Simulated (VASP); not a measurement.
# AsO (F-43m) in VASP: notebook

AsO is run at these levels: PBE; tasks: single point.

Everything below comes from runs of VASP 6.6.1. Logs are shortened: lines on timing, memory, paths and dates and some standing lists are left out, and cuts for length are marked.

**1. The cell of the first run**

The structure is cubic, space group F-43m (No. 216). Conventional cell: a = 4.998 Å, b = 4.998 Å, c = 4.998 Å, α = 90.00°, β = 90.00°, γ = 90.00°. As (site symmetry -43m) has 4 O at 2.16 Å within 2.9 Å. O (site symmetry -43m) has 4 As at 2.16 Å within 2.9 Å.

The cell was built from a structure type or drawn by symmetry, and may not be a known phase.

**2. Single point, PBE**

File INCAR:

```
PREC = Accurate ; ENCUT = 520
EDIFF = 1E-7 ; ISMEAR = 0
SIGMA = 0.1 ; LREAL = False
LASPH = True ; NELM = 80
ALGO = Normal ; ISIF = 2
LWAVE = False ; LCHARG = False
GGA = PE ; NBANDS = 12
```

File KPOINTS:

```
Automatic mesh
0
Gamma
  6 6 6
```

File POSCAR:

```
AsO
1.0
    0.0000000000      2.4989113000      2.4989113000
    2.4989113000      0.0000000000      2.4989113000
    2.4989113000      2.4989113000      0.0000000000
As O
1 1
Direct
    0.0000000000      0.0000000000      0.0000000000
    0.7500000000      0.7500000000      0.7500000000
```

Potentials or basis: VASP PAW PBE potentials, release 64 (As, O).

Command:

```bash
cat potpaw_PBE.64/As/POTCAR potpaw_PBE.64/O/POTCAR > POTCAR
mpirun -np 1 vasp_std > vasp.out
```

OUTCAR:

```text
PREC = Accurate
   ENCUT = 520
   EDIFF = 1E-7
   ISMEAR = 0
   LREAL = False
   LASPH = True
   NELM = 80
   ISIF = 2
   GGA = PE

 ion  position               nearest neighbor table
   1  0.000  0.000  0.000-   2 2.16   2 2.16   2 2.16   2 2.16
   2  0.750  0.750  0.750-   1 2.16   1 2.16   1 2.16   1 2.16

  LATTYP: Found a face centered cubic cell.
 ALAT       =     4.9978226000

  Lattice vectors:

 A1 = (   0.0000000000,   2.4989113000,   2.4989113000)
 A2 = (   2.4989113000,   0.0000000000,   2.4989113000)
 A3 = (   2.4989113000,   2.4989113000,   0.0000000000)

Analysis of symmetry for initial positions (statically):
=====================================================================
 Subroutine PRICEL returns:
 Original cell was already a primitive cell.

 Routine SETGRP: Setting up the symmetry group for a
 face centered cubic supercell.

 Subroutine GETGRP returns: Found 24 space group operations
 (whereof 24 operations were pure point group operations)
 out of a pool of 48 trial point group operations.

The static configuration has the point symmetry T_d .

Analysis of symmetry for dynamics (positions and initial velocities):
=====================================================================
 Subroutine PRICEL returns:
 Original cell was already a primitive cell.

 Routine SETGRP: Setting up the symmetry group for a
 face centered cubic supercell.

 Subroutine GETGRP returns: Found 24 space group operations
 (whereof 24 operations were pure point group operations)
 out of a pool of 48 trial point group operations.

The dynamic configuration has the point symmetry T_d .

 Subroutine INISYM returns: Found 24 space group operations
 (whereof 24 operations are pure point group operations),
 and found     1 'primitive' translations

----------------------------------------------------------------------------------------

                                     Primitive cell

  volume of cell :      31.2092

  direct lattice vectors                    reciprocal lattice vectors
     0.000000000  2.498911300  2.498911300    -0.200087134  0.200087134  0.200087134
     2.498911300  0.000000000  2.498911300     0.200087134 -0.200087134  0.200087134
     2.498911300  2.498911300  0.000000000     0.200087134  0.200087134 -0.200087134

  length of vectors
     3.533994252  3.533994252  3.533994252     0.346561082  0.346561082  0.346561082
[... 79 lines left out ...]
   ISYM   =      2    0-nonsym 1-usesym 2-fastsym
   POTIM  = 0.5000    time-step for ionic-motion
   TEBEG  =    0.0;   TEEND  =   0.0 temperature during run
   PSTRESS=    0.0 pullay stress
   NELECT =      11.0000    total number of electrons
   NUPDOWN=      -1.0000    fix difference up-down
   EMIN   =  10.00;   EMAX   =-10.00  energy-range for DOS
   EFERMI =   0.00;   METHOD = LEGACY
   ISMEAR =     0;   SIGMA  =   0.10  broadening in eV -4-tet -1-fermi 0-gaus
   EFERMI_NEDOS =   21; number of points for ismear=-14 and -15
   IALGO  =     38    algorithm
   IMIX   =      4    mixing-type and parameters
     AMIX     =   0.40;   BMIX     =  1.00
     AMIX_MAG =   1.60;   BMIX_MAG =  1.00
  volume/ion in A,a.u.               =      15.60       105.31
  Fermi-wavevector in a.u.,A,eV,Ry     =   1.156409  2.185297 18.194831  1.337282
  Thomas-Fermi vector in A             =   2.293030
   LORBIT       =      0    0 simple, 1 ext, 2 COOP (PROOUT), +10 PAW based schemes
   GGA     = PE    functional components
   LHFCALC =     F    Hartree Fock is set to
   AEXX    =    0.0000 exact exchange contribution
   IVDW    =     0    specifies the selected vdW correction
   LEPSILON=     F    determine dielectric tensor
   LRPA    =     F    only Hartree local field effects (RPA)
 non-spin polarized calculation
 Gauss-broadening in eV      SIGMA  =   0.10
  energy-cutoff  :      520.00
  volume of cell :       31.21
 maximum number of plane-waves:       869
 NGX is ok and might be reduce to    28
   NGX = 13   NGY = 13   NGZ = 13

 number of electron      11.0000001 magnetization

 Free energy of the ion-electron system (eV)
  ---------------------------------------------------
  ext. energy  EPLUGINS =         0.00000000
  ---------------------------------------------------
  free energy    TOTEN  =        -9.59919150 eV

  energy without entropy =       -9.59637187  energy(sigma->0) =       -9.59778168

 E-fermi :   5.4589     XC(G=0): -10.0412

 val. band max:        5.4053833931   @ k =  -0.3333   0.3333   0.0000
 cond. band min:       5.6701836372   @ k =  -0.1667   0.1667   0.0000
 fundamental gap:      0.2648002441
 Fermi energy:         5.4589312489

 k-point     1 :       0.0000    0.0000    0.0000
  band No.  band energies     occupation
      1     -15.6975      2.00000
      2      -4.1720      2.00000
      3       0.1044      2.00000
      4       0.1044      2.00000
      5       0.1044      2.00000
      6       6.6880      0.00000
      7       6.6880      0.00000
      8       6.6880      0.00000
      9      12.4504      0.00000
     10      17.6661      0.00000
     11      17.6661      0.00000
     12      17.6661      0.00000
[... 211 lines left out ...]
 k-point    16 :      -0.3333    0.5000    0.1667
  band No.  band energies     occupation
      1     -14.5858      2.00000
      2      -6.7053      2.00000
      3      -1.8737      2.00000
      4      -1.8375      2.00000
      5       3.2674      2.00000
      6       4.3455      2.00000
      7       7.1459      0.00000
      8       8.8201      0.00000
      9      11.4907      0.00000
     10      16.1146      0.00000
     11      18.1280      0.00000
     12      20.7122      0.00000

------------------------ aborting loop because EDIFF is reached ----------------------------------------

  FORCE on cell =-STRESS in cart. coord.  units (eV):
  Direction    XX          YY          ZZ          XY          YZ          ZX
  --------------------------------------------------------------------------------------
  -------------------------------------------------------------------------------------
  Total        1.1572050      1.1572050      1.1572050      0.0000000     -0.0000000      0.0000000
  in kB       59.4071039     59.4071039     59.4071039      0.0000000     -0.0000000      0.0000000
  external PRESSURE =      59.4071039 kB  Pullay stress =       0.0000000 kB

 VOLUME and BASIS-vectors are now :
 -----------------------------------------------------------------------------
  energy-cutoff  :      520.00
  volume of cell :       31.21
      direct lattice vectors                 reciprocal lattice vectors
     0.000000000  2.498911300  2.498911300    -0.200087134  0.200087134  0.200087134
     2.498911300  0.000000000  2.498911300     0.200087134 -0.200087134  0.200087134
     2.498911300  2.498911300  0.000000000     0.200087134  0.200087134 -0.200087134

 POSITION                                       TOTAL-FORCE (eV/Angst)
 -----------------------------------------------------------------------------------
      0.00000      0.00000      0.00000         0.000000      0.000000     -0.000000
      3.74837      3.74837      3.74837        -0.000000     -0.000000      0.000000
 -----------------------------------------------------------------------------------
    total drift:                                0.000000      0.000000      0.000000

  FREE ENERGIE OF THE ION-ELECTRON SYSTEM (eV)
  ---------------------------------------------------
  free  energy   TOTEN  =        -9.5991914982 eV

  energy  without entropy=       -9.5963718666  energy(sigma->0) =       -9.59778168
```

OSZICAR:

```text
N       E                     dE             d eps       ncg     rms          rms(c)
DAV:   1     0.331892027110E+02    0.33189E+02   -0.54654E+03   384   0.784E+02
DAV:   2    -0.910442262197E+01   -0.42294E+02   -0.40372E+02   476   0.166E+02
DAV:   3    -0.109089607152E+02   -0.18045E+01   -0.17967E+01   472   0.312E+01
DAV:   4    -0.109159974599E+02   -0.70367E-02   -0.70362E-02   428   0.228E+00
DAV:   5    -0.109160261527E+02   -0.28693E-04   -0.28693E-04   464   0.131E-01    0.778E+00
DAV:   6    -0.984305958225E+01    0.10730E+01   -0.16196E+01   416   0.220E+01    0.469E+00
DAV:   7    -0.960509521212E+01    0.23796E+00   -0.19388E+00   416   0.751E+00    0.211E+00
DAV:   8    -0.961008437298E+01   -0.49892E-02   -0.16116E-01   396   0.331E+00    0.153E+00
DAV:   9    -0.959918614170E+01    0.10898E-01   -0.16827E-02   388   0.108E+00    0.103E-01
DAV:  10    -0.959933285440E+01   -0.14671E-03   -0.21111E-03   472   0.359E-01    0.122E-01
DAV:  11    -0.959918956914E+01    0.14329E-03   -0.42481E-04   428   0.161E-01    0.201E-02
DAV:  12    -0.959919155711E+01   -0.19880E-05   -0.87473E-06   408   0.237E-02    0.348E-03
DAV:  13    -0.959919161789E+01   -0.60780E-07   -0.13705E-06   476   0.619E-03    0.127E-03
DAV:  14    -0.959919151706E+01    0.10084E-06   -0.92974E-08   280   0.240E-03    0.139E-04
DAV:  15    -0.959919149820E+01    0.18853E-07   -0.45733E-09   224   0.610E-04
   1 F= -.95991915E+01 E0= -.95977817E+01  d E =-.281963E-02
```

stdout:

```text
POSCAR found type information on POSCAR AsO
 POSCAR found :  2 types and       2 ions
 scaLAPACK will be used
 LDA part: xc-table for (Slater+PW92), standard interpolation
 POSCAR, INCAR and KPOINTS ok, starting setup
 FFT: planning ... GRIDC
 FFT: planning ... GRID_SOFT
 FFT: planning ... GRID
 WAVECAR not read
 entering main loop
```

Run time: 14 s. Hardware: 1 thread of Intel Xeon 8259CL, shared host; peak memory 0.15 GiB.

Results:

| Quantity | Value |
| --- | --- |
| Free energy | -9.5992 eV |
| Pressure | 5.9 GPa |
| Band gap on the k mesh | zero (an odd number of electrons rules out a gap without spin polarisation) |

Levels at points of the mesh, in eV from the Fermi level:
| k point | band 3 | band 4 | band 5 | band 6 | band 7 | band 8 |
| --- | --- | --- | --- | --- | --- | --- |
| (0.00, 0.00, 0.00) | -5.35 | -5.35 | -5.35 | 1.23 | 1.23 | 1.23 |
| (0.50, 0.00, 0.00) | -5.96 | -5.96 | -5.11 | 0.90 | 1.88 | 1.88 |
| (0.50, 0.50, 0.00) | -6.94 | -6.94 | -2.63 | -2.55 | 3.36 | 3.36 |

Caveat: the k points lie up to 0.36 Å⁻¹ apart, too coarse for converged energies and pressures of a metal; an odd number of electrons without spin polarisation forces a metal; a magnetic or distorted state may lie lower.

**3. Single point, PBE**

This run uses another cell than the first one, of 16.46 Å³/atom.

File INCAR:

```
  PREC = Accurate
  ENCUT = 520
  EDIFF = 1E-7
  ISMEAR = 0
  SIGMA = 0.1
  LREAL = F
  LASPH = T
  NELM = 100
  ALGO = Normal
  ISIF = 2
  LWAVE = F
  LCHARG = F
  GGA = PE
  NBANDS = 12
```

KPOINTS is that of step 2.

File POSCAR:

```
AsO
1.0
    0.0000000000      2.5438527479      2.5438527479
    2.5438527479      0.0000000000      2.5438527479
    2.5438527479      2.5438527479      0.0000000000
As O
1 1
Direct
    0.0000000000      0.0000000000      0.0000000000
    0.7500000000      0.7500000000      0.7500000000
```

Potentials or basis: VASP PAW PBE potentials, release 64 (As, O).

Command:

```bash
cat potpaw_PBE.64/As/POTCAR potpaw_PBE.64/O/POTCAR > POTCAR
mpirun -np 1 vasp_std > vasp.out
```

It took 13 s on 1 thread of Intel Xeon 8259CL, shared host; peak memory 0.15 GiB.

The run converged. Its results:

* Free energy: -9.6322 eV
* Pressure: 0.3 GPa
* Band gap on the k mesh: zero (an odd number of electrons rules out a gap without spin polarisation)

Levels at points of the mesh, in eV from the Fermi level:
```tsv
k point	band 2	band 3	band 4	band 5	band 6	band 7	band 8	band 9
(0.00, 0.00, 0.00)	-9.74	-5.07	-5.07	-5.07	1.13	1.13	1.13	6.72
(0.50, 0.00, 0.00)	-11.80	-5.65	-5.65	-5.03	0.83	1.76	1.76	8.26
(0.50, 0.50, 0.00)	-12.00	-6.58	-6.58	-2.64	-2.41	3.12	3.12	5.48
```

Caveat: an odd number of electrons without spin polarisation forces a metal; a magnetic or distorted state may lie lower.
